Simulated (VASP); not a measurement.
A run of VASP 6.6.1 is set up as follows.

The input INCAR:

```
SYSTEM = SiS2
PREC = Accurate
ENCUT = 500
EDIFF = 1E-6
ISMEAR = -1
SIGMA = 0.02
LREAL = .FALSE.
LASPH = .TRUE.
NELM = 120
ALGO = Normal
ISIF = 2
LWAVE = .FALSE.
LCHARG = .TRUE.
GGA = PE
LELF = .TRUE.
LVHAR = .TRUE.
NBANDS = 15
ISYM = 0
GGA_COMPAT = .FALSE.
```

File KPOINTS:

```
Automatic mesh
0
G
  6 6 6
  0 0 0
```

POSCAR

```
SiS2
1.0
    0.0000000000      2.9469662673      2.9469662673
    2.9469662673      0.0000000000      2.9469662673
    2.9469662673      2.9469662673      0.0000000000
Si S
1 2
Direct
    0.0000000000      0.0000000000      0.0000000000
    0.2500000000      0.2500000000      0.2500000000
    0.7500000000      0.7500000000      0.7500000000
```

Potentials or basis: VASP PAW PBE potentials, release 64 (Si, S).

Command:

```sh
$ cat potpaw_PBE.64/Si/POTCAR potpaw_PBE.64/S/POTCAR > POTCAR
$ mpirun -np 1 vasp_std > vasp.out
```

Question: What does it give for the pressure?

Answer: 0.5 GPa.

Question: Estimate the band gap on the k mesh.

Answer: Zero (bands 8 and 9 overlap by 2.55 eV).

Cost: the PBE single point behind this (3 atoms in its input) needed 2.1 min of wall time on one MPI rank of Intel Xeon 8259CL. The host was shared with other jobs.
